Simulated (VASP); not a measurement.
# AlSn (P-6m2) in VASP: single point with r2SCAN

Aim: the single point of AlSn with r2SCAN.

All numbers are computed with VASP 6.6.1; they aren't measurements. Logs are shortened: lines on timing, memory, paths and dates and some standing lists are left out, and cuts for length are marked.

## 1. The cell of the first run

The structure is hexagonal, space group P-6m2 (No. 187). The conventional cell has a = 4.198 Å, b = 4.198 Å, c = 3.307 Å, α = 90.00°, β = 90.00°, γ = 120.00°. Al (site symmetry -6m2) has 6 Sn at 2.93 Å and 2 Al at 3.31 Å within 3.9 Å. Within 3.9 Å of Sn (site symmetry -6m2) lie 6 Al at 2.93 Å and 2 Sn at 3.31 Å.

## 2. Single point, r2SCAN

POSCAR

```
AlSn
1.0
    4.1981056157      0.0000000000      0.0000000000
   -2.0990528078      3.6356661109      0.0000000000
    0.0000000000      0.0000000000      3.3068470000
Al Sn
1 1
Direct
    0.0000000000      0.0000000000      0.0000000000
    0.3333333300      0.6666666700      0.5000000000
```

INCAR.step1

```
SYSTEM = AlSn
  ALGO = Normal
  EDIFF = 1E-5
  ENCUT = 550
  GGA = PE
  GGA_COMPAT = .FALSE.
  ISMEAR = 0
  LASPH = .TRUE.
  LCHARG = .FALSE.
  LREAL = .FALSE.
  LWAVE = .TRUE.
  NBANDS = 16
  NELM = 120
  PREC = Accurate
  SIGMA = 0.1
```

INCAR.step2

```
SYSTEM = AlSn
  ALGO = Normal
  EDIFF = 1E-6
  ENCUT = 550
  GGA_COMPAT = .FALSE.
  ISIF = 2
  ISMEAR = 0
  ISTART = 1
  LASPH = .TRUE.
  LCHARG = .FALSE.
  LMIXTAU = .TRUE.
  LREAL = .FALSE.
  LWAVE = .FALSE.
  METAGGA = R2SCAN
  NBANDS = 16
  NELM = 120
  PREC = Accurate
  SIGMA = 0.1
```

KPOINTS

```
k-points
0
G
  6 6 6
  0 0 0
```

Potentials or basis: VASP PAW PBE potentials, release 64 (Al, Sn_d).

Launch:

```bash
$ cat potpaw_PBE.64/Al/POTCAR potpaw_PBE.64/Sn_d/POTCAR > POTCAR
$ cp INCAR.step1 INCAR
$ mpirun -np 1 vasp_std > vasp.out
$ cp INCAR.step2 INCAR
$ mpirun -np 1 vasp_std > vasp.out
```

OUTCAR:

```text
SYSTEM = AlSn
   EDIFF = 1E-6
   ENCUT = 550
   ISIF = 2
   ISMEAR = 0
   ISTART = 1
   LASPH = .TRUE.
   LREAL = .FALSE.
   METAGGA = R2SCAN
   NELM = 120
   PREC = Accurate

 ion  position               nearest neighbor table
   1  0.000  0.000  0.000-   2 2.93   2 2.93   2 2.93   2 2.93   2 2.93   2 2.93
   2  0.333  0.667  0.500-   1 2.93   1 2.93   1 2.93   1 2.93   1 2.93   1 2.93

  LATTYP: Found a hexagonal cell.
 ALAT       =     4.1981056157
 C/A-ratio  =     0.7876998110

  Lattice vectors:

 A1 = (   4.1981056157,   0.0000000000,   0.0000000000)
 A2 = (  -2.0990528078,   3.6356661109,   0.0000000000)
 A3 = (   0.0000000000,   0.0000000000,   3.3068470000)

Analysis of symmetry for initial positions (statically):
=====================================================================
 Subroutine PRICEL returns:
 Original cell was already a primitive cell.

 Routine SETGRP: Setting up the symmetry group for a
 hexagonal supercell.

 Subroutine GETGRP returns: Found 12 space group operations
 (whereof 12 operations were pure point group operations)
 out of a pool of 24 trial point group operations.

The static configuration has the point symmetry D_3h.

Analysis of symmetry for dynamics (positions and initial velocities):
=====================================================================
 Subroutine PRICEL returns:
 Original cell was already a primitive cell.

 Routine SETGRP: Setting up the symmetry group for a
 hexagonal supercell.

 Subroutine GETGRP returns: Found 12 space group operations
 (whereof 12 operations were pure point group operations)
 out of a pool of 24 trial point group operations.

The dynamic configuration has the point symmetry D_3h.

 Subroutine INISYM returns: Found 12 space group operations
 (whereof 12 operations are pure point group operations),
 and found     1 'primitive' translations

----------------------------------------------------------------------------------------

                                     Primitive cell

  volume of cell :      50.4721

  direct lattice vectors                    reciprocal lattice vectors
     4.198105616  0.000000000  0.000000000     0.238202678  0.137526380  0.000000000
    -2.099052808  3.635666111  0.000000000     0.000000000  0.275052760  0.000000000
     0.000000000  0.000000000  3.306847000     0.000000000  0.000000000  0.302402863

  length of vectors
     4.198105616  4.198105616  3.306847000     0.275052760  0.275052760  0.302402863

  position of ions in fractional coordinates (direct lattice)
     0.000000000  0.000000000  0.000000000
     0.333333330  0.666666670  0.500000000

  ion indices of the primitive-cell ions
   primitive index   ion index
                 1           1
                 2           2

----------------------------------------------------------------------------------------

 KPOINTS: k-points

Automatic generation of k-mesh.
 Grid dimensions read from file:
 generate k-points for:    6    6    6

 Generating k-lattice:

  Cartesian coordinates                     Fractional coordinates (reciprocal lattice)
     0.039700446  0.022921063  0.000000000     0.166666667  0.000000000  0.000000000
     0.000000000  0.045842127  0.000000000     0.000000000  0.166666667  0.000000000
     0.000000000  0.000000000  0.050400477     0.000000000  0.000000000  0.166666667

  Length of vectors
     0.045842127  0.045842127  0.050400477

  Shift w.r.t. Gamma in fractional coordinates (k-lattice)
     0.000000000  0.000000000  0.000000000

 Subroutine IBZKPT returns following result:
 ===========================================

 Found     28 irreducible k-points:

 Following reciprocal coordinates:
            Coordinates               Weight
  0.000000  0.000000  0.000000      1.000000
  0.166667 -0.000000  0.000000      6.000000
  0.333333 -0.000000  0.000000      6.000000
  0.500000  0.000000  0.000000      3.000000
  0.166667  0.166667  0.000000      6.000000
  0.333333  0.166667  0.000000     12.000000
[... 16 lines left out ...]
  0.166667 -0.000000  0.500000      6.000000
  0.333333 -0.000000  0.500000      6.000000
 [... further k-points ...]
   k-points           NKPTS =     28   k-points in BZ     NKDIM =     28   number of bands    NBANDS=     16
   number of dos      NEDOS =    301   number of ions     NIONS =      2
   total plane-waves  NPLWV =  28672
   dimension x,y,z NGX =    32 NGY =   32 NGZ =   28
   dimension x,y,z NGXF=    64 NGYF=   64 NGZF=   56
   ions per type =               1   1
   NGX,Y,Z   is equivalent  to a cutoff of  12.67, 12.67, 14.08 a.u.
   NGXF,Y,Z  is equivalent  to a cutoff of  25.34, 25.34, 28.15 a.u.
 SYSTEM =  AlSn
   PREC   = accura    normal or accurate (medium, high low for compatibility)
   ISTART =      1    job   : 0-new  1-cont  2-samecut
   ICHARG =      0    charge: 1-file 2-atom 10-const
   ISPIN  =      1    spin polarized calculation?
   LNONCOLLINEAR =      F non collinear calculations
   LSORBIT =      F    spin-orbit coupling
   LASPH  =      T    aspherical Exc in radial PAW
   ENCUT  =  550.0 eV  40.42 Ry    6.36 a.u.   8.03  8.03  6.32*2*pi/ulx,y,z
   NELM   =    120;   NELMIN=  2; NELMDL=  0     # of ELM steps
   EDIFF  = 0.1E-05   stopping-criterion for ELM
   LREAL  =      F    real-space projection
   EDIFFG = 0.1E-04   stopping-criterion for IOM
   NSW    =      0    number of steps for IOM
   IBRION =     -1    ionic relax: 0-MD 1-quasi-New 2-CG
   NFREE  =      0    steps in history (QN), initial steepest desc. (CG)
   ISIF   =      2    stress and relaxation
   ISYM   =      2    0-nonsym 1-usesym 2-fastsym
   POTIM  = 0.5000    time-step for ionic-motion
   TEBEG  =    0.0;   TEEND  =   0.0 temperature during run
   PSTRESS=    0.0 pullay stress
   NELECT =      17.0000    total number of electrons
   NUPDOWN=      -1.0000    fix difference up-down
   EMIN   =  10.00;   EMAX   =-10.00  energy-range for DOS
   EFERMI =   0.00;   METHOD = LEGACY
   ISMEAR =     0;   SIGMA  =   0.10  broadening in eV -4-tet -1-fermi 0-gaus
   EFERMI_NEDOS =   21; number of points for ismear=-14 and -15
   IALGO  =     38    algorithm
   IMIX   =      4    mixing-type and parameters
     AMIX     =   0.40;   BMIX     =  1.00
     AMIX_MAG =   1.60;   BMIX_MAG =  1.00
  volume/ion in A,a.u.               =      25.24       170.30
  Fermi-wavevector in a.u.,A,eV,Ry     =   1.139044  2.152482 17.652500  1.297422
  Thomas-Fermi vector in A             =   2.275748
   LORBIT       =      0    0 simple, 1 ext, 2 COOP (PROOUT), +10 PAW based schemes
   METAGGA = R2SCAN    functional components
   LHFCALC =     F    Hartree Fock is set to
   AEXX    =    0.0000 exact exchange contribution
   IVDW    =     0    specifies the selected vdW correction
   LEPSILON=     F    determine dielectric tensor
   LRPA    =     F    only Hartree local field effects (RPA)
 non-spin polarized calculation
 Gauss-broadening in eV      SIGMA  =   0.10
  energy-cutoff  :      550.00
  volume of cell :       50.47
 maximum number of plane-waves:      1494
   NGX = 17   NGY = 17   NGZ = 13

 number of electron      16.9999999 magnetization

 Free energy of the ion-electron system (eV)
  ---------------------------------------------------
  ext. energy  EPLUGINS =         0.00000000
  ---------------------------------------------------
  free energy    TOTEN  =       -30.89526874 eV

  energy without entropy =      -30.88998601  energy(sigma->0) =      -30.89262737

 E-fermi :   6.4693     XC(G=0): -10.2692

 val. band max:        6.4424137394   @ k =   0.3333   0.1667   0.5000
 cond. band min:       6.5038898676   @ k =   0.0000   0.0000   0.1667
 fundamental gap:      0.0614761282
 Fermi energy:         6.4692703039

 k-point     1 :       0.0000    0.0000    0.0000
  band No.  band energies     occupation
      1     -15.6857      2.00000
      2     -15.5435      2.00000
      3     -15.5435      2.00000
      4     -15.5358      2.00000
      5     -15.5358      2.00000
      6      -4.6376      2.00000
[... 8 lines left out ...]
     15      18.8479      0.00000
     16      19.8826      0.00000

 k-point     2 :       0.1667   -0.0000    0.0000
  band No.  band energies     occupation
      1     -15.6834      2.00000
      2     -15.5452      2.00000
      3     -15.5439      2.00000
      4     -15.5365      2.00000
      5     -15.5302      2.00000
      6      -4.3335      2.00000
[... 8 lines left out ...]
     15      16.8470      0.00000
     16      19.2844      0.00000

 k-point     3 :       0.3333   -0.0000    0.0000
  band No.  band energies     occupation
      1     -15.6789      2.00000
      2     -15.5488      2.00000
      3     -15.5449      2.00000
      4     -15.5378      2.00000
      5     -15.5189      2.00000
      6      -3.4789      2.00000
[... 8 lines left out ...]
     15      16.5669      0.00000
     16      18.9533      0.00000

 k-point     4 :       0.5000    0.0000    0.0000
  band No.  band energies     occupation
      1     -15.6768      2.00000
      2     -15.5506      2.00000
      3     -15.5454      2.00000
      4     -15.5384      2.00000
      5     -15.5133      2.00000
      6      -2.6858      2.00000
[... 8 lines left out ...]
     15      17.1494      0.00000
     16      17.4997      0.00000
[... 324 lines left out ...]
 k-point    22 :       0.0000    0.0000    0.5000
  band No.  band energies     occupation
      1     -15.6150      2.00000
      2     -15.6150      2.00000
      3     -15.5265      2.00000
      4     -15.5265      2.00000
      5     -15.4958      2.00000
      6      -1.3968      2.00000
[... 8 lines left out ...]
     15      13.5424      0.00000
     16      13.8993      0.00000

 k-point    23 :       0.1667   -0.0000    0.5000
  band No.  band energies     occupation
      1     -15.6189      2.00000
      2     -15.6159      2.00000
      3     -15.5270      2.00000
      4     -15.5213      2.00000
      5     -15.4923      2.00000
      6      -1.1042      2.00000
[... 8 lines left out ...]
     15      14.5840      0.00000
     16      14.7017      0.00000

 k-point    24 :       0.3333   -0.0000    0.5000
  band No.  band energies     occupation
      1     -15.6266      2.00000
      2     -15.6176      2.00000
      3     -15.5288      2.00000
      4     -15.5111      2.00000
      5     -15.4848      2.00000
      6      -0.2848      2.00000
[... 8 lines left out ...]
     15      17.4372      0.00000
     16      17.4688      0.00000

 [... further k-points ...]
[... 5 lines left out ...]
  --------------------------------------------------------------------------------------
  -------------------------------------------------------------------------------------
  Total        0.1029895      0.1029895     -1.9797030      0.0000000     -0.0000000      0.0000000
  in kB        3.2692790      3.2692790    -62.8433269      0.0000000     -0.0000000      0.0000000
  external PRESSURE =     -18.7682563 kB  Pullay stress =       0.0000000 kB

 VOLUME and BASIS-vectors are now :
 -----------------------------------------------------------------------------
  energy-cutoff  :      550.00
  volume of cell :       50.47
      direct lattice vectors                 reciprocal lattice vectors
     4.198105616  0.000000000  0.000000000     0.238202678  0.137526380  0.000000000
    -2.099052808  3.635666111  0.000000000     0.000000000  0.275052760  0.000000000
     0.000000000  0.000000000  3.306847000     0.000000000  0.000000000  0.302402863

 POSITION                                       TOTAL-FORCE (eV/Angst)
 -----------------------------------------------------------------------------------
      0.00000      0.00000      0.00000        -0.000000      0.000000      0.000000
     -0.00000      2.42378      1.65342         0.000000     -0.000000      0.000000
 -----------------------------------------------------------------------------------
    total drift:                                0.000012     -0.000007     -0.000000

  FREE ENERGIE OF THE ION-ELECTRON SYSTEM (eV)
  ---------------------------------------------------
  free  energy   TOTEN  =       -30.8952687364 eV

  energy  without entropy=      -30.8899860083  energy(sigma->0) =      -30.89262737
```

Wall time 67 s (1 thread of Intel Xeon 8481C, shared host); peak memory 0.19 GiB.

Results:

| Item | Value |
| --- | --- |
| Free energy | -30.8953 eV |
| Pressure | -1.9 GPa |
| Band gap on the k mesh | zero (an odd number of electrons rules out a gap without spin polarisation) |

Stress tensor (GPa, compression positive):
```
 0.33  0.00  0.00
 0.00  0.33  0.00
 0.00  0.00 -6.28
```

Caveat: the stress differs along the axes, from -6 to 0 GPa; the PAW data sets were made with another functional, which shifts forces and pressure a little; spin-orbit coupling is left out, which moves the levels of the heavy elements.

The gap in the log of VASP goes by the Fermi energy; the results here count the filled bands.